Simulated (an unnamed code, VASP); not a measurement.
# One calculation of Mg2Re, two programs

The input INCAR:

```
SYSTEM = Mg2Re
ALGO     = Normal         ! electronic algorithm
EDIFF    = 1E-6           ! SCF threshold, eV
ENCUT    = 600            ! plane-wave cutoff, eV
GGA      = PS             ! functional
GGA_COMPAT= .FALSE.      
ISIF     = 2              ! what is computed and relaxed
ISMEAR   = -1             ! smearing method
LASPH    = .TRUE.         ! aspherical terms in the spheres
LCHARG   = .FALSE.        ! write CHGCAR
LREAL    = .FALSE.        ! projectors in reciprocal space
LWAVE    = .FALSE.        ! write WAVECAR
NBANDS   = 12             ! bands
NELM     = 120            ! most SCF steps
PREC     = Accurate       ! precision mode
SIGMA    = 0.1            ! smearing width, eV
```

KPOINTS

```
k-points
0
G
  10 10 10
  0 0 0
```

Contents of POSCAR:

```
Mg2Re
1.0
    0.0000000000      3.0430981400      3.0430981400
    3.0430981400      0.0000000000      3.0430981400
    3.0430981400      3.0430981400      0.0000000000
Re Mg
1 2
Direct
    0.0000000000      0.0000000000      0.0000000000
    0.2500000000      0.2500000000      0.2500000000
    0.7500000000      0.7500000000      0.7500000000
```

Input for the unnamed code:

```yaml
crystal:
  lattice:
    - [0.0, 3.04309814, 3.04309814]
    - [3.04309814, 0.0, 3.04309814]
    - [3.04309814, 3.04309814, 0.0]
  atoms:
    - { symbol: Re, position: [0.0, 0.0, 0.0] }
    - { symbol: Mg, position: [0.25, 0.25, 0.25] }
    - { symbol: Mg, position: [0.75, 0.75, 0.75] }
  symmetry: { tolerance: 0.0003 }
kpoints:
  mp_grid: { grid: [10, 10, 10], shift: [0, 0, 0] }
  band_path:
    path:
      - [0.0, 0.0, 0.0]
      - [0.5, 0.0, 0.5]
      - [0.625, 0.25, 0.625]
      - [0.375, 0.375, 0.75]
      - [0.0, 0.0, 0.0]
      - [0.5, 0.5, 0.5]
      - [0.5, 0.25, 0.75]
      - [0.5, 0.0, 0.5]
    npoints: 20
magnetization:
  spin_polarized: false
scf:
  occupations: { method: fermi_dirac }
  lower_state_search: "off"
  max_iter: 200
hamiltonian:
  pseudopotentials: { kind: paw }
  xc: pbesol
basis:
  ecutwfc: 420
  fft_grid_basis: typed
output:
  forces: true
  stress: true
  eigenvalues: true
  bader: true
  populations: true
  elf: true
  write_potential: true
  volumetric_format: npy
  dos:
    e_range: [-12, 8]
    de: 0.05
    projected: { site_lists: { Mg: [Mg], Re: [Re] } }
  write_density: true
checkpoint:
  read: saved_state
```

Alike in both runs: task single point; functional PBEsol; k mesh 10 × 10 × 10; no spin polarisation.

|  | VASP | unnamed code |
| --- | --- | --- |
| version | VASP 6.6.1 | unnamed code |
| potentials or method | VASP PAW PBE potentials, release 64 (Re, Mg) | PAW plane waves |
| plane-wave cutoff (eV) | 600 | 420 |
| occupations | fermi-dirac, width 0.1 eV | fermi-dirac |
| valence electrons in the cell | 11 | 35 |

```tsv
	VASP	unnamed code	unnamed code less VASP
pressure (GPa)	10.0	9.8	-0.18
```

VASP's potentials were made for PBE, not for PBEsol. VASP's potentials hold 11 valence electrons a cell and the unnamed code's 35, so a difference there can come from the potentials and not from the codes.

Spin-orbit coupling is off throughout.

Cost of the runs:

|  | unnamed code | VASP |
| --- | --- | --- |
| wall time | 20 s | not given |
| run on | 1 thread | 1 core |
| processor | Arm Neoverse V2 | Intel Xeon (Emerald Rapids) |
| launch command | `dft run input.yaml --threads 1 --pin off --max-ram 2560MiB --backend cpu --events-out ev --progress --plain --runs-dir out` | `mpirun -np 1 vasp_std > vasp.out` |

Each time is that of a single run on a host shared with other jobs, which can slow it. A time includes anything else that the run computed. The unnamed code was a development build.
